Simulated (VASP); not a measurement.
# CoSn (P-62m) in VASP: notebook, part 2 of 2

VASP 6.6.1. Earlier steps stand in the parts before.

### Step 3. Single point, PBEsol (atoms displaced along a vibrational mode)

INCAR reads:

```
SYSTEM = CoSn
PREC     = Accurate       ! precision mode
ENCUT    = 520            ! plane-wave cutoff, eV
EDIFF    = 1E-6           ! SCF threshold, eV
ISMEAR   = 0              ! smearing method
SIGMA    = 0.15           ! smearing width, eV
LREAL    = .False.        ! projectors in reciprocal space
LASPH    = .True.         ! aspherical terms in the spheres
NELM     = 80             ! most SCF steps
ALGO     = Fast           ! electronic algorithm
ISIF     = 2              ! what is computed and relaxed
LWAVE    = .False.        ! write WAVECAR
LCHARG   = .False.        ! write CHGCAR
GGA      = PS             ! functional
NBANDS   = 44             ! bands
```

KPOINTS reads:

```
Automatic mesh
0
Gamma
  12 12 12
  0 0 0
```

POSCAR reads:

```
CoSn
1.0
    5.2197158240      0.0000000000      0.0000000000
   -2.6098579120      4.5204065041      0.0000000000
    0.0000000000      0.0000000000      4.1684718855
Co Sn
3 3
Direct
    0.0000000000      0.5028737197      0.0000000000
    0.4971262803      0.4971262803      0.0000000000
    0.5028737197      0.0000000000      0.0000000000
    0.6666666667      0.3333333333      0.5000000000
    0.3333333333      0.6666666667      0.5000000000
    0.0000000000      0.0000000000      0.0000000000
```

Potentials or basis: VASP PAW PBE potentials, release 64 (Co, Sn_d).

The run is started by

```bash
cat potpaw_PBE.64/Co/POTCAR potpaw_PBE.64/Sn_d/POTCAR > POTCAR
mpirun -np 1 vasp_std > vasp.out
```

OUTCAR:

```text
SYSTEM = CoSn
   PREC = Accurate
   ENCUT = 520
   EDIFF = 1E-6
   ISMEAR = 0
   LREAL = .False.
   LASPH = .True.
   NELM = 80
   ISIF = 2
   GGA = PS

 ion  position               nearest neighbor table
   1  0.000  0.503  0.000-   5 2.57   5 2.57   4 2.57   4 2.57   6 2.59   3 2.61   3 2.61   2 2.61
                             2 2.61   6 2.62
   2  0.497  0.497  0.000-   5 2.57   5 2.57   4 2.57   4 2.57   6 2.59   3 2.61   3 2.61   1 2.61
                             1 2.61   6 2.62
   3  0.503  0.000  0.000-   4 2.57   4 2.57   5 2.57   5 2.57   6 2.59   1 2.61   2 2.61   2 2.61
                             1 2.61   6 2.62
   4  0.667  0.333  0.500-   3 2.57   3 2.57   1 2.57   1 2.57   2 2.57   2 2.57   5 3.01   5 3.01
                             5 3.01   6 3.66   6 3.66   6 3.66   6 3.66   6 3.66   6 3.66
   5  0.333  0.667  0.500-   1 2.57   1 2.57   3 2.57   3 2.57   2 2.57   2 2.57   4 3.01   4 3.01
                             4 3.01   6 3.66   6 3.66   6 3.66   6 3.66   6 3.66   6 3.66
   6  0.000  0.000  0.000-   1 2.59   2 2.59   3 2.59   1 2.62   2 2.62   3 2.62   5 3.66   4 3.66
                             5 3.66   4 3.66   5 3.66   4 3.66   4 3.66   5 3.66   4 3.66   5 3.66

  LATTYP: Found a hexagonal cell.
 ALAT       =     5.2197158240
 C/A-ratio  =     0.7986013082

  Lattice vectors:

 A1 = (   5.2197158240,   0.0000000000,   0.0000000000)
 A2 = (  -2.6098579120,   4.5204065041,   0.0000000000)
[... 189 lines left out ...]
 cond. band min:      10.2062884047   @ k =   0.2500   0.1667   0.3333
 fundamental gap:      0.0020745369
 Fermi energy:        10.2060228750

 k-point     1 :       0.0000    0.0000    0.0000
  band No.  band energies     occupation
      1     -11.1950      2.00000
      2     -11.0886      2.00000
      3     -11.0886      2.00000
      4     -11.0808      2.00000
      5     -11.0808      2.00000
      6     -10.9992      2.00000
[... 1117 lines left out ...]
     43      14.8146      0.00000
     44      16.4212      0.00000

 [... further k-points ...]
[... 5 lines left out ...]
  --------------------------------------------------------------------------------------
  -------------------------------------------------------------------------------------
  Total       -0.0284446     -0.0284446      0.0725833      0.0000000      0.0000000      0.0000000
  in kB       -0.4633506     -0.4633506      1.1823495      0.0000000      0.0000000      0.0000000
  external PRESSURE =       0.0852161 kB  Pullay stress =       0.0000000 kB

 VOLUME and BASIS-vectors are now :
 -----------------------------------------------------------------------------
  energy-cutoff  :      520.00
  volume of cell :       98.36
      direct lattice vectors                 reciprocal lattice vectors
     5.219715824  0.000000000  0.000000000     0.191581311  0.110609521  0.000000000
    -2.609857912  4.520406504  0.000000000     0.000000000  0.221219043  0.000000000
     0.000000000  0.000000000  4.168471885     0.000000000  0.000000000  0.239896064

 POSITION                                       TOTAL-FORCE (eV/Angst)
 -----------------------------------------------------------------------------------
     -1.31243      2.27319      0.00000         0.012203     -0.021136      0.000000
      1.29743      2.24721      0.00000         0.012203      0.021136      0.000000
      2.62486      0.00000      0.00000        -0.024406     -0.000000      0.000000
      2.60986      1.50680      2.08424         0.000000     -0.000000      0.000000
     -0.00000      3.01360      2.08424         0.000000     -0.000000      0.000000
      0.00000      0.00000      0.00000         0.000000     -0.000000      0.000000
 -----------------------------------------------------------------------------------
    total drift:                               -0.000001     -0.000001     -0.000000

  FREE ENERGIE OF THE ION-ELECTRON SYSTEM (eV)
  ---------------------------------------------------
  free  energy   TOTEN  =       -36.9802659961 eV

  energy  without entropy=      -36.9409455800  energy(sigma->0) =      -36.96060579
```

Run time: 13 min. Hardware: 1 thread of Intel Xeon Platinum 8259CL at 2.50GHz (Skylake/Cascade Lake), shared host; peak memory 0.54 GiB.

Results:

* Free energy: -36.9803 eV
* Pressure: 0.0 GPa
* Largest force: 0.024 eV/Å
* Band gap on the k mesh: zero (an odd number of electrons rules out a gap without spin polarisation)

Forces on the atoms (eV/Å):
```
Co   0.012 -0.021  0.000
Co   0.012  0.021  0.000
Co  -0.024  0.000  0.000
Sn   0.000  0.000  0.000
Sn   0.000  0.000  0.000
Sn   0.000  0.000  0.000
```

Stress tensor (GPa, compression positive):
```
-0.05  0.00  0.00
 0.00 -0.05  0.00
 0.00  0.00  0.12
```

Levels at points of the mesh, in eV from the Fermi level:
```tsv
k point	band 30	band 31	band 32	band 33	band 34	band 35	band 36	band 37	band 38	band 39
(0.00, 0.00, 0.00)	-0.48	-0.47	-0.47	-0.43	-0.43	0.50	0.66	1.41	1.41	2.98
(0.50, 0.00, 0.00)	-0.99	-0.68	-0.46	-0.44	0.72	1.03	1.75	1.84	2.64	3.42
(0.00, 0.00, 0.50)	-0.99	-0.99	-0.55	-0.52	-0.52	-0.42	-0.42	-0.19	0.50	1.39
(0.50, 0.00, 0.50)	-1.28	-1.01	-0.73	-0.53	-0.46	-0.44	-0.14	0.42	1.28	4.11
```

Caveat: the cell differs from its parent crystal (atoms displaced along a vibrational mode); the PAW data sets were made with another functional, which shifts forces and pressure a little; spin-orbit coupling is left out, which moves the levels of the heavy elements; the run has no spin polarisation.
